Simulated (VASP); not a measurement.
# HfB (P-1) in VASP: relaxation of the atoms with PBE

Aim: the relaxation of the atoms of HfB with PBE.

Everything below comes from runs of VASP 6.6.1. Logs are shortened: lines on timing, memory, paths and dates and some standing lists are left out, and cuts for length are marked.

## (1) The cell of the first run

The typed cell holds 2 atoms: a = 3.212 Å, b = 3.164 Å, c = 3.389 Å, α = 61.24°, β = 59.51°, γ = 60.04°.

## (2) Relaxation of the atoms, PBE

The input, INCAR:

```
SYSTEM = HfB
PREC     = Accurate       ! precision mode
ENCUT    = 450            ! plane-wave cutoff, eV
EDIFF    = 1E-7           ! SCF threshold, eV
ISMEAR   = 0              ! smearing method
SIGMA    = 0.1            ! smearing width, eV
LREAL    = .False.        ! projectors in reciprocal space
LASPH    = .True.         ! aspherical terms in the spheres
NELM     = 120            ! most SCF steps
ALGO     = Normal         ! electronic algorithm
ISIF     = 2              ! what is computed and relaxed
LWAVE    = .False.        ! write WAVECAR
LCHARG   = .False.        ! write CHGCAR
GGA      = PE             ! functional
IBRION   = 2              ! ionic algorithm
NSW      = 50             ! ionic steps
EDIFFG   = -0.03          ! ionic threshold
GGA_COMPAT= .False.      
NELMIN   = 4
```

The input, KPOINTS:

```
Automatic mesh
0
Gamma
  3 7 1
  0 0 0
```

The input, POSCAR:

```
HfB
1.0
    0.0295706309      2.3188850344      2.2228409524
    2.2457085000      0.0243813135      2.2280302697
    2.3563106717      2.4346765235     -0.0862208582
Hf B
1 1
Direct
    0.5000000000      0.5000000000      0.5000000000
    0.0000000000      0.0000000000      0.0000000000
```

Potentials or basis: VASP PAW PBE potentials, release 64 (Hf_pv, B).

Run with:

```bash
cat potpaw_PBE.64/Hf_pv/POTCAR potpaw_PBE.64/B/POTCAR > POTCAR
mpirun -np 1 vasp_std > vasp.out
```

OUTCAR:

```text
SYSTEM = HfB
   PREC = Accurate
   ENCUT = 450
   EDIFF = 1E-7
   ISMEAR = 0
   LREAL = .False.
   LASPH = .True.
   NELM = 120
   ISIF = 2
   GGA = PE
   IBRION = 2
   NSW = 50
   EDIFFG = -0.03
   NELMIN = 4

 ion  position               nearest neighbor table
   1  0.500  0.500  0.500-   2 2.27   2 2.27   2 2.29   2 2.29   2 2.37   2 2.37
   2  0.000  0.000  0.000-   1 2.27   1 2.27   1 2.29   1 2.29   1 2.37   1 2.37

  LATTYP: Found a triclinic cell.
 ALAT       =     3.1899908008
 B/A-ratio  =     0.9917049520
 C/A-ratio  =     1.0282397057
 COS(alpha) =     0.0080318509
 COS(beta)  =     0.4662639034
 COS(gamma) =     0.4887632938

  Lattice vectors:

 A1 = (  -2.2161378691,   2.2945037209,  -0.0051893173)
 A2 = (  -2.2457085000,  -0.0243813135,  -2.2280302697)
 A3 = (  -2.3267400408,  -0.1157914891,   2.3090618106)

Analysis of symmetry for initial positions (statically):
=====================================================================
 Subroutine PRICEL returns:
 Original cell was already a primitive cell.

 Routine SETGRP: Setting up the symmetry group for a
 triclinic supercell.

 Subroutine GETGRP returns: Found  2 space group operations
 (whereof  2 operations were pure point group operations)
 out of a pool of  2 trial point group operations.

The static configuration has the point symmetry S_2 .

Analysis of symmetry for dynamics (positions and initial velocities):
=====================================================================
 Subroutine PRICEL returns:
 Original cell was already a primitive cell.

 Routine SETGRP: Setting up the symmetry group for a
 triclinic supercell.

 Subroutine GETGRP returns: Found  2 space group operations
 (whereof  2 operations were pure point group operations)
 out of a pool of  2 trial point group operations.

The dynamic configuration has the point symmetry S_2 .

 Subroutine INISYM returns: Found  2 space group operations
 (whereof  2 operations are pure point group operations),
 and found     1 'primitive' translations

----------------------------------------------------------------------------------------

                                     Primitive cell

  volume of cell :      24.4884

  direct lattice vectors                    reciprocal lattice vectors
     0.029570631  2.318885034  2.222840952    -0.221600579  0.222291652  0.220926326
     2.245708500  0.024381314  2.228030270     0.229163346 -0.213989547  0.220186987
[... 79 lines left out ...]
   POTIM  = 0.5000    time-step for ionic-motion
   TEBEG  =    0.0;   TEEND  =   0.0 temperature during run
   PSTRESS=    0.0 pullay stress
   NELECT =      13.0000    total number of electrons
   NUPDOWN=      -1.0000    fix difference up-down
   EMIN   =  10.00;   EMAX   =-10.00  energy-range for DOS
   EFERMI =   0.00;   METHOD = LEGACY
   ISMEAR =     0;   SIGMA  =   0.10  broadening in eV -4-tet -1-fermi 0-gaus
   EFERMI_NEDOS =   21; number of points for ismear=-14 and -15
   IALGO  =     38    algorithm
   IMIX   =      4    mixing-type and parameters
     AMIX     =   0.40;   BMIX     =  1.00
     AMIX_MAG =   1.60;   BMIX_MAG =  1.00
  volume/ion in A,a.u.               =      12.24        82.63
  Fermi-wavevector in a.u.,A,eV,Ry     =   1.325570  2.504964 23.907288  1.757136
  Thomas-Fermi vector in A             =   2.455021
   LORBIT       =      0    0 simple, 1 ext, 2 COOP (PROOUT), +10 PAW based schemes
   GGA     = PE    functional components
   LHFCALC =     F    Hartree Fock is set to
   AEXX    =    0.0000 exact exchange contribution
   IVDW    =     0    specifies the selected vdW correction
   LEPSILON=     F    determine dielectric tensor
   LRPA    =     F    only Hartree local field effects (RPA)
 conjugate gradient relaxation of ions
 non-spin polarized calculation
 Gauss-broadening in eV      SIGMA  =   0.10
  energy-cutoff  :      450.00
  volume of cell :       24.49
 maximum number of plane-waves:       545
 NGX is ok and might be reduce to    24
   NGX = 11   NGY = 11   NGZ = 11

 number of electron      13.0000000 magnetization

 Free energy of the ion-electron system (eV)
  ---------------------------------------------------
  ext. energy  EPLUGINS =         0.00000000
  ---------------------------------------------------
  free energy    TOTEN  =       -16.69829549 eV

  energy without entropy =      -16.68806625  energy(sigma->0) =      -16.69318087

 E-fermi :   6.0689     XC(G=0): -12.3080

 val. band max:        6.0654296656   @ k =   0.0000   0.1429  -0.0000
 cond. band min:       6.2432755879   @ k =   0.3333   0.4286  -0.0000
 fundamental gap:      0.1778459223
 Fermi energy:         6.0689337244

 k-point     1 :       0.0000    0.0000    0.0000
  band No.  band energies     occupation
      1     -23.0303      2.00000
      2     -22.9761      2.00000
      3     -22.8426      2.00000
      4      -4.4140      2.00000
      5       6.7077      0.00000
      6       7.6497      0.00000
      7       7.8047      0.00000
      8       8.6454      0.00000
      9       9.3269      0.00000
     10       9.5402      0.00000
[... 118 lines left out ...]
 k-point    11 :      -0.3333    0.4286    0.0000
  band No.  band energies     occupation
      1     -23.6358      2.00000
      2     -23.3983      2.00000
      3     -23.0840      2.00000
      4      -0.6789      2.00000
      5       3.2208      2.00000
      6       4.1733      2.00000
      7       5.1187      2.00000
      8       8.4226      0.00000
      9      11.9155      0.00000
     10      13.1204      0.00000

------------------------ aborting loop because EDIFF is reached ----------------------------------------

  FORCE on cell =-STRESS in cart. coord.  units (eV):
  Direction    XX          YY          ZZ          XY          YZ          ZX
  --------------------------------------------------------------------------------------
  -------------------------------------------------------------------------------------
  Total        3.6914799      1.0956171      9.0459688      3.6509354      0.4821455      1.0822110
  in kB      241.5190296     71.6819217    591.8422095    238.8663638     31.5448875     70.8048158
  external PRESSURE =     301.6810536 kB  Pullay stress =       0.0000000 kB

 VOLUME and BASIS-vectors are now :
 -----------------------------------------------------------------------------
  energy-cutoff  :      450.00
  volume of cell :       24.49
      direct lattice vectors                 reciprocal lattice vectors
     0.029570631  2.318885034  2.222840952    -0.221600579  0.222291652  0.220926326
     2.245708500  0.024381314  2.228030270     0.229163346 -0.213989547  0.220186987
     2.356310672  2.434676523 -0.086220858     0.208766527  0.201155495 -0.212624221

 POSITION                                       TOTAL-FORCE (eV/Angst)
 -----------------------------------------------------------------------------------
      2.31579      2.38897      2.18233        -0.000000      0.000000     -0.000000
      0.00000      0.00000      0.00000         0.000000     -0.000000      0.000000
 -----------------------------------------------------------------------------------
    total drift:                               -0.000000     -0.000000      0.000000

  FREE ENERGIE OF THE ION-ELECTRON SYSTEM (eV)
  ---------------------------------------------------
  free  energy   TOTEN  =       -16.6982954871 eV

  energy  without entropy=      -16.6880662523  energy(sigma->0) =      -16.69318087

 reached required accuracy - stopping structural energy minimisation
```

CONTCAR:

```text
HfB
   1.00000000000000
     0.0295706309000000    2.3188850344000000    2.2228409523999999
     2.2457085000000001    0.0243813135000000    2.2280302697000001
     2.3563106717000002    2.4346765234999999   -0.0862208582000000
  Hf              B
     1     1
Direct
     0.5000000000000000    0.5000000000000000    0.5000000000000000
     0.0000000000000000    0.0000000000000000    0.0000000000000000

  0.00000000E+00  0.00000000E+00  0.00000000E+00
  0.00000000E+00  0.00000000E+00  0.00000000E+00
```

Wall time 5.2 s (1 thread of Intel Xeon 8259CL, shared host); peak memory 0.14 GiB.

Results:

```
Free energy             : -16.6983 eV
Pressure after relaxing : 30.2 GPa
Band gap on the k mesh  : zero (an odd number of electrons rules out a gap without spin polarisation)
```

Final structure:
```cif
data_structure
_symmetry_space_group_name_H-M 'P 1'
_symmetry_Int_Tables_number 1
_cell_length_a 3.2123
_cell_length_b 3.1635
_cell_length_c 3.3893
_cell_angle_alpha 61.240
_cell_angle_beta 59.513
_cell_angle_gamma 60.037
_cell_volume 24.49
loop_
_atom_site_label
_atom_site_type_symbol
_atom_site_fract_x
_atom_site_fract_y
_atom_site_fract_z
_atom_site_occupancy
Hf1 Hf 0.50000 0.50000 0.50000 1
B1 B 0.00000 0.00000 0.00000 1
```

Levels at points of the mesh, in eV from the Fermi level:
```csv
k point,band 3,band 4,band 5,band 6,band 7,band 8,band 9,band 10
"(0.00, 0.00, 0.00)",-28.91,-10.48,0.64,1.58,1.74,2.58,3.26,3.47
```

Caveat: the k points lie up to 1.89 Å⁻¹ apart, too coarse for converged energies and pressures of a metal; the relaxation stopped at its first step, so nothing moved; spin-orbit coupling is left out, which moves the levels of the heavy elements.
